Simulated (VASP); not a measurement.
# Rh in VASP: further runs

The runs below take Rh through single point, with PBEsol.

All numbers are computed with VASP 6.6.1; they aren't measurements. Logs are shortened: lines on timing, memory, paths and dates and some standing lists are left out, and cuts for length are marked.

### Step 1. The cell of the first run

It takes space group I4/mmm (No. 139, tetragonal). The conventional cell has a = 2.646 Å, b = 2.646 Å, c = 3.815 Å, α = 90.00°, β = 90.00°, γ = 90.00°. Rh (site symmetry 4/mmm) has 12 Rh at 2.65 to 2.67 Å within 3.5 Å.

### Step 2. Single point, PBEsol (biaxial strain in the a-b plane: -1.0 %, then relaxed in part)

File INCAR:

```
PREC = Accurate
ENCUT = 520
EDIFF = 1E-7
ISMEAR = 0
SIGMA = 0.1
LREAL = False
LASPH = True
NELM = 80
ALGO = Fast
ISIF = 2
LWAVE = False
LCHARG = False
GGA = PS
NBANDS = 22
```

File KPOINTS:

```
regular mesh
0
Gamma
  20 20 14
```

File POSCAR:

```
Rh
1.0
    1.8711012751      1.8711012751      0.0000000000
   -1.8711012751      1.8711012751      0.0000000000
    0.0000000000      0.0000000000      3.8149735473
Rh
2
Direct
    0.0000000000      0.0000000000      0.0000000000
    0.5000000000      0.5000000000      0.5000000000
```

Potentials or basis: VASP PAW PBE potentials, release 64 (Rh_pv).

Run with:

```console
$ cat potpaw_PBE.64/Rh_pv/POTCAR > POTCAR
$ mpirun -np 1 vasp_std > vasp.out
```

OUTCAR:

```text
PREC = Accurate
   ENCUT = 520
   EDIFF = 1E-7
   ISMEAR = 0
   LREAL = False
   LASPH = True
   NELM = 80
   ISIF = 2
   GGA = PS

 ion  position               nearest neighbor table
   1  0.000  0.000  0.000-   2 2.67   2 2.67   2 2.67   2 2.67   2 2.67   2 2.67   2 2.67   2 2.67

   2  0.500  0.500  0.500-   1 2.67   1 2.67   1 2.67   1 2.67   1 2.67   1 2.67   1 2.67   1 2.67

  LATTYP: Found a simple tetragonal cell.
 ALAT       =     2.6461367998
 C/A-ratio  =     1.4417144070

  Lattice vectors:

 A1 = (   1.8711012751,   1.8711012751,   0.0000000000)
 A2 = (  -1.8711012751,   1.8711012751,   0.0000000000)
 A3 = (   0.0000000000,   0.0000000000,   3.8149735473)

Analysis of symmetry for initial positions (statically):
=====================================================================
 Subroutine PRICEL returns following result:

  LATTYP: Found a body centered tetragonal cell.
 ALAT       =     2.6461367998
 C/A-ratio  =     1.4417144070

  Lattice vectors:

 A1 = (   1.8711012751,   0.0000000000,  -1.9074867737)
 A2 = (  -1.8711012751,   0.0000000000,  -1.9074867737)
 A3 = (   0.0000000000,   1.8711012751,   1.9074867737)

   2 primitive cells build up your supercell.

 Routine SETGRP: Setting up the symmetry group for a
 simple tetragonal supercell.

 Subroutine GETGRP returns: Found 16 space group operations
 (whereof 16 operations were pure point group operations)
 out of a pool of 16 trial point group operations.

The static configuration has the point symmetry D_4h.

Analysis of symmetry for dynamics (positions and initial velocities):
=====================================================================
 Subroutine PRICEL returns following result:

  LATTYP: Found a body centered tetragonal cell.
 ALAT       =     2.6461367998
 C/A-ratio  =     1.4417144070

  Lattice vectors:

 A1 = (   1.8711012751,   0.0000000000,  -1.9074867737)
 A2 = (  -1.8711012751,   0.0000000000,  -1.9074867737)
 A3 = (   0.0000000000,   1.8711012751,   1.9074867737)

   2 primitive cells build up your supercell.

 Routine SETGRP: Setting up the symmetry group for a
 simple tetragonal supercell.

 Subroutine GETGRP returns: Found 16 space group operations
 (whereof 16 operations were pure point group operations)
 out of a pool of 16 trial point group operations.

The dynamic configuration has the point symmetry D_4h.

 Subroutine INISYM returns: Found 16 space group operations
 (whereof 16 operations are pure point group operations),
 and found     2 'primitive' translations

----------------------------------------------------------------------------------------

                                     Primitive cell

  volume of cell :      13.3563

  direct lattice vectors                    reciprocal lattice vectors
     1.871101275  0.000000000 -1.907486774     0.267222307  0.267222307 -0.262125015
    -1.871101275  0.000000000 -1.907486774    -0.267222307  0.267222307 -0.262125015
     0.000000000  1.871101275  1.907486774     0.000000000  0.534444615  0.000000000

  length of vectors
     2.671989104  2.671989104  2.671989104     0.459918522  0.459918522  0.534444615

  position of ions in fractional coordinates (direct lattice)
     0.000000000  0.000000000  0.000000000

  ion indices of the primitive-cell ions
   primitive index   ion index
                 1           1

----------------------------------------------------------------------------------------

 KPOINTS: regular mesh

Automatic generation of k-mesh.
 Grid dimensions read from file:
 generate k-points for:   20   20   14

 Generating k-lattice:

  Cartesian coordinates                     Fractional coordinates (reciprocal lattice)
     0.013361115  0.013361115  0.000000000     0.050000000  0.000000000  0.000000000
    -0.013361115  0.013361115  0.000000000     0.000000000  0.050000000  0.000000000
     0.000000000  0.000000000  0.018723215     0.000000000  0.000000000  0.071428571

  Length of vectors
     0.018895471  0.018895471  0.018723215

  Shift w.r.t. Gamma in fractional coordinates (k-lattice)
     0.000000000  0.000000000  0.000000000

 Subroutine IBZKPT returns following result:
 ===========================================

 Found    528 irreducible k-points:

 Following reciprocal coordinates:
            Coordinates               Weight
  0.000000  0.000000  0.000000      1.000000
  0.050000  0.000000  0.000000      4.000000
  0.100000  0.000000  0.000000      4.000000
  0.150000  0.000000  0.000000      4.000000
  0.200000  0.000000  0.000000      4.000000
  0.250000  0.000000  0.000000      4.000000
[... 16 lines left out ...]
  0.150000  0.100000  0.000000      8.000000
  0.200000  0.100000  0.000000      8.000000
 [... further k-points ...]
   k-points           NKPTS =    528   k-points in BZ     NKDIM =    528   number of bands    NBANDS=     22
   number of dos      NEDOS =    301   number of ions     NIONS =      2
   total plane-waves  NPLWV =  11200
   dimension x,y,z NGX =    20 NGY =   20 NGZ =   28
   dimension x,y,z NGXF=    40 NGYF=   40 NGZF=   56
   ions per type =               2
   NGX,Y,Z   is equivalent  to a cutoff of  12.57, 12.57, 12.20 a.u.
   NGXF,Y,Z  is equivalent  to a cutoff of  25.13, 25.13, 24.40 a.u.
 SYSTEM =  unknown system
   PREC   = accura    normal or accurate (medium, high low for compatibility)
   ISTART =      0    job   : 0-new  1-cont  2-samecut
   ICHARG =      2    charge: 1-file 2-atom 10-const
   ISPIN  =      1    spin polarized calculation?
   LNONCOLLINEAR =      F non collinear calculations
   LSORBIT =      F    spin-orbit coupling
   LASPH  =      T    aspherical Exc in radial PAW
   ENCUT  =  520.0 eV  38.22 Ry    6.18 a.u.   4.92  4.92  7.09*2*pi/ulx,y,z
   NELM   =     80;   NELMIN=  2; NELMDL= -5     # of ELM steps
   EDIFF  = 0.1E-06   stopping-criterion for ELM
   LREAL  =      F    real-space projection
   EDIFFG = 0.1E-05   stopping-criterion for IOM
   NSW    =      0    number of steps for IOM
   IBRION =     -1    ionic relax: 0-MD 1-quasi-New 2-CG
   NFREE  =      0    steps in history (QN), initial steepest desc. (CG)
   ISIF   =      2    stress and relaxation
   ISYM   =      2    0-nonsym 1-usesym 2-fastsym
   POTIM  = 0.5000    time-step for ionic-motion
   TEBEG  =    0.0;   TEEND  =   0.0 temperature during run
   PSTRESS=    0.0 pullay stress
   NELECT =      30.0000    total number of electrons
   NUPDOWN=      -1.0000    fix difference up-down
   EMIN   =  10.00;   EMAX   =-10.00  energy-range for DOS
   EFERMI =   0.00;   METHOD = LEGACY
   ISMEAR =     0;   SIGMA  =   0.10  broadening in eV -4-tet -1-fermi 0-gaus
   EFERMI_NEDOS =   21; number of points for ismear=-14 and -15
   IALGO  =     68    algorithm
   IMIX   =      4    mixing-type and parameters
     AMIX     =   0.40;   BMIX     =  1.00
     AMIX_MAG =   1.60;   BMIX_MAG =  1.00
  volume/ion in A,a.u.               =      13.36        90.13
  Fermi-wavevector in a.u.,A,eV,Ry     =   1.701675  3.215699 39.398347  2.895697
  Thomas-Fermi vector in A             =   2.781584
   LORBIT       =      0    0 simple, 1 ext, 2 COOP (PROOUT), +10 PAW based schemes
   GGA     = PS    functional components
   LHFCALC =     F    Hartree Fock is set to
   AEXX    =    0.0000 exact exchange contribution
   IVDW    =     0    specifies the selected vdW correction
   LEPSILON=     F    determine dielectric tensor
   LRPA    =     F    only Hartree local field effects (RPA)
 non-spin polarized calculation
 RMM-DIIS sequential band-by-band and
 Gauss-broadening in eV      SIGMA  =   0.10
  energy-cutoff  :      520.00
  volume of cell :       26.71
 maximum number of plane-waves:       740
 NGX is ok and might be reduce to    20

 number of electron      29.9999996 magnetization

 Free energy of the ion-electron system (eV)
  ---------------------------------------------------
  ext. energy  EPLUGINS =         0.00000000
  ---------------------------------------------------
  free energy    TOTEN  =       -16.27410781 eV

  energy without entropy =      -16.26222326  energy(sigma->0) =      -16.26816554

 E-fermi :  12.2922     XC(G=0): -14.4055

 val. band max:       12.2914474934   @ k =   0.4000   0.4000   0.0714
 cond. band min:      12.2970971557   @ k =   0.3500   0.0500   0.2857
 fundamental gap:      0.0056496623
 Fermi energy:        12.2922317388

 k-point     1 :       0.0000    0.0000    0.0000
  band No.  band energies     occupation
      1     -34.8562      2.00000
      2     -34.3665      2.00000
      3     -34.3665      2.00000
      4     -34.0973      2.00000
      5     -34.0863      2.00000
      6     -34.0863      2.00000
[... 14 lines left out ...]
     21      25.9369      0.00000
     22      28.2093      0.00000

 k-point     2 :       0.0500    0.0000    0.0000
  band No.  band energies     occupation
      1     -34.8506      2.00000
      2     -34.3763      2.00000
      3     -34.3639      2.00000
      4     -34.1009      2.00000
      5     -34.0998      2.00000
      6     -34.0871      2.00000
[... 14 lines left out ...]
     21      26.0910      0.00000
     22      28.3154      0.00000

 k-point     3 :       0.1000    0.0000    0.0000
  band No.  band energies     occupation
      1     -34.8339      2.00000
      2     -34.4046      2.00000
      3     -34.3560      2.00000
      4     -34.1390      2.00000
      5     -34.1117      2.00000
      6     -34.0894      2.00000
[... 14 lines left out ...]
     21      26.5397      0.00000
     22      28.6187      0.00000
[... 476 lines left out ...]
 k-point    23 :       0.1500    0.1000    0.0000
  band No.  band energies     occupation
      1     -34.7861      2.00000
      2     -34.4507      2.00000
      3     -34.3691      2.00000
      4     -34.2183      2.00000
      5     -34.1420      2.00000
      6     -34.1287      2.00000
[... 14 lines left out ...]
     21      26.0633      0.00000
     22      29.4897      0.00000

 k-point    24 :       0.2000    0.1000    0.0000
  band No.  band energies     occupation
      1     -34.7508      2.00000
      2     -34.5027      2.00000
      3     -34.3546      2.00000
      4     -34.2924      2.00000
      5     -34.1655      2.00000
      6     -34.1363      2.00000
[... 14 lines left out ...]
     21      26.8260      0.00000
     22      30.0180      0.00000

 [... further k-points ...]

------------------------ aborting loop because EDIFF is reached ----------------------------------------

  FORCE on cell =-STRESS in cart. coord.  units (eV):
  Direction    XX          YY          ZZ          XY          YZ          ZX
  --------------------------------------------------------------------------------------
  -------------------------------------------------------------------------------------
  Total        0.8557710      0.8557710      0.0128241      0.0000000     -0.0000000      0.0000000
  in kB       51.3277263     51.3277263      0.7691695      0.0000000     -0.0000000      0.0000000
  external PRESSURE =      34.4748740 kB  Pullay stress =       0.0000000 kB

 VOLUME and BASIS-vectors are now :
 -----------------------------------------------------------------------------
  energy-cutoff  :      520.00
  volume of cell :       26.71
      direct lattice vectors                 reciprocal lattice vectors
     1.871101275  1.871101275  0.000000000     0.267222307  0.267222307  0.000000000
    -1.871101275  1.871101275  0.000000000    -0.267222307  0.267222307  0.000000000
     0.000000000  0.000000000  3.814973547     0.000000000  0.000000000  0.262125015

 POSITION                                       TOTAL-FORCE (eV/Angst)
 -----------------------------------------------------------------------------------
      0.00000      0.00000      0.00000         0.000000     -0.000000      0.000000
      0.00000      1.87110      1.90749        -0.000000      0.000000      0.000000
 -----------------------------------------------------------------------------------
    total drift:                               -0.000000      0.000000      0.000000

  FREE ENERGIE OF THE ION-ELECTRON SYSTEM (eV)
  ---------------------------------------------------
  free  energy   TOTEN  =       -16.2741078088 eV

  energy  without entropy=      -16.2622232648  energy(sigma->0) =      -16.26816554
```

Run time: 1.8 min. Hardware: 1 thread of Intel Xeon 6975P-C (Granite Rapids), shared host; peak memory 0.33 GiB.

What came out:

* Free energy: -16.2741 eV
* Pressure: 3.4 GPa
* Band gap on the k mesh: zero (bands 15 and 16 overlap by 2.63 eV)

Caveat: the cell differs from its parent crystal (biaxial strain in the a-b plane: -1.0 %, then relaxed in part); the stress differs along the axes, from 0 to 5 GPa; the PAW data sets were made with another functional, which shifts forces and pressure a little.

### Step 3. Single point, PBEsol

This run uses another cell than the first one, of 13.50 Å³/atom.

File INCAR:

```
  ALGO = Fast
  EDIFF = 1E-6
  ENCUT = 520
  GGA = PS
  ISIF = 2
  ISMEAR = 0
  LASPH = T
  LCHARG = T
  LELF = T
  LREAL = F
  LVHAR = T
  LWAVE = F
  NBANDS = 22
  NELM = 80
  PREC = Accurate
  SIGMA = 0.1
```

File KPOINTS:

```
Automatic mesh
0
Gamma
  20 20 14
  0.5 0.5 0.5
```

File POSCAR:

```
Rh
1.0
    1.8900012880      1.8900012880      0.0000000000
   -1.8900012880      1.8900012880      0.0000000000
    0.0000000000      0.0000000000      3.7800025759
Rh
2
Direct
    0.0000000000      0.0000000000      0.0000000000
    0.5000000000      0.5000000000      0.5000000000
```

Potentials or basis: VASP PAW PBE potentials, release 64 (Rh_pv).

Run with:

```console
$ cat potpaw_PBE.64/Rh_pv/POTCAR > POTCAR
$ mpirun -np 1 vasp_std > vasp.out
```

It took 66 s on 1 thread of Intel Xeon 6975P-C (Granite Rapids), shared host; peak memory 0.27 GiB.

The run converged. Its results:

* Free energy: -16.2824 eV
* Pressure: -0.1 GPa
* Band gap on the k mesh: zero (bands 15 and 16 overlap by 2.24 eV)

Levels at points of the mesh, in eV from the Fermi level:
```tsv
k point	band 13	band 14	band 15	band 16	band 17	band 18
(0.03, 0.03, 0.04)	-1.04	-1.01	0.53	0.79	1.00	3.35
```

Caveat: the PAW data sets were made with another functional, which shifts forces and pressure a little.

### Step 4. Single point, PBEsol (biaxial strain in the a-b plane: +1.0 %, then relaxed in part)

File INCAR:

```
PREC     = Accurate       # precision mode
ENCUT    = 520            # plane-wave cutoff, eV
EDIFF    = 1E-6           # SCF threshold, eV
ISMEAR   = 0              # smearing method
SIGMA    = 0.1            # smearing width, eV
LREAL    = False          # projectors in reciprocal space
LASPH    = True           # aspherical terms in the spheres
NELM     = 80             # most SCF steps
ALGO     = Fast           # electronic algorithm
ISIF     = 2              # what is computed and relaxed
LWAVE    = False          # write WAVECAR
LCHARG   = False          # write CHGCAR
GGA      = PS             # functional
NBANDS   = 22             # bands
```

File KPOINTS:

```
Automatic mesh
0
Gamma
  20 20 14
```

File POSCAR:

```
Rh
1.0
    1.9089013008      1.9089013008      0.0000000000
   -1.9089013008      1.9089013008      0.0000000000
    0.0000000000      0.0000000000      3.7477617630
Rh
2
Direct
    0.0000000000      0.0000000000      0.0000000000
    0.5000000000      0.5000000000      0.5000000000
```

Run with:

```console
$ cat potpaw_PBE.64/Rh_pv/POTCAR > POTCAR
$ mpirun -np 1 vasp_std > vasp.out
```

It took 82 s on 1 thread of Intel Xeon 6975P-C (Granite Rapids), shared host; peak memory 0.33 GiB.

It converged, with:

```yaml
Free_energy: -16.2739 eV
Pressure: -3.3 GPa
Band_gap_on_the_k_mesh: zero (bands 15 and 16 overlap by 2.62 eV)
```

Stress tensor (GPa, compression positive):
```
-4.91  0.00  0.00
 0.00 -4.91  0.00
 0.00  0.00 -0.14
```

Levels at points of the mesh, in eV from the Fermi level:
```csv
k point,band 11,band 12,band 13,band 14,band 15,band 16,band 17,band 18,band 19,band 20
"(0.00, 0.00, 0.00)",-3.19,-2.99,-1.11,-0.87,0.56,1.02,1.02,3.46,12.67,13.05
"(0.50, 0.00, 0.00)",-3.54,-3.54,-1.95,-1.95,-1.16,-1.16,2.97,2.97,13.55,13.55
"(0.50, 0.50, 0.00)",0.57,0.57,0.91,0.91,1.09,1.09,3.06,3.06,12.14,12.14
"(0.00, 0.00, 0.50)",-1.83,-1.83,-1.54,-1.54,-1.54,-1.54,-0.33,-0.33,18.45,18.45
"(0.50, 0.00, 0.50)",-3.09,-3.09,0.54,0.54,0.64,0.64,0.65,0.65,8.66,8.66
"(0.50, 0.50, 0.50)",-3.87,-3.87,-1.19,-1.19,0.92,0.92,9.63,9.63,9.63,9.63
```

Caveat: the cell differs from its parent crystal (biaxial strain in the a-b plane: +1.0 %, then relaxed in part); the cell stands under tension; the PAW data sets were made with another functional, which shifts forces and pressure a little.

### Step 5. Overview

```csv
cell,k mesh,further INCAR settings,gap on the mesh (eV),pressure (GPa)
"a = 2.646, b = 2.646, c = 3.815 Å, 2 atoms",20 × 20 × 14,ALGO = Fast; EDIFF = 1e-07; NBANDS = 22,none,3.4
"a = 2.673, b = 2.673, c = 3.780 Å, 2 atoms","20 × 20 × 14, shifted",ALGO = Fast; EDIFF = 1e-06; NBANDS = 22,none,-0.1
"a = 2.700, b = 2.700, c = 3.748 Å, 2 atoms",20 × 20 × 14,ALGO = Fast; EDIFF = 1e-06; NBANDS = 22,none,-3.3
```

Alike in all rows: task single point; level PBEsol; potentials or basis VASP PAW PBE potentials, release 64 (Rh_pv); no spin polarisation; cutoff (eV) 520; smearing gaussian 0.1 eV.

Caveats: the PAW data sets were made with another functional, which shifts forces and pressure a little; the stress differs along the axes, from 0 to 5 GPa (at least some runs); the cell stands under tension (at least some runs).

Total energies depend on the potentials used, so only differences within one code and one set of settings carry meaning.
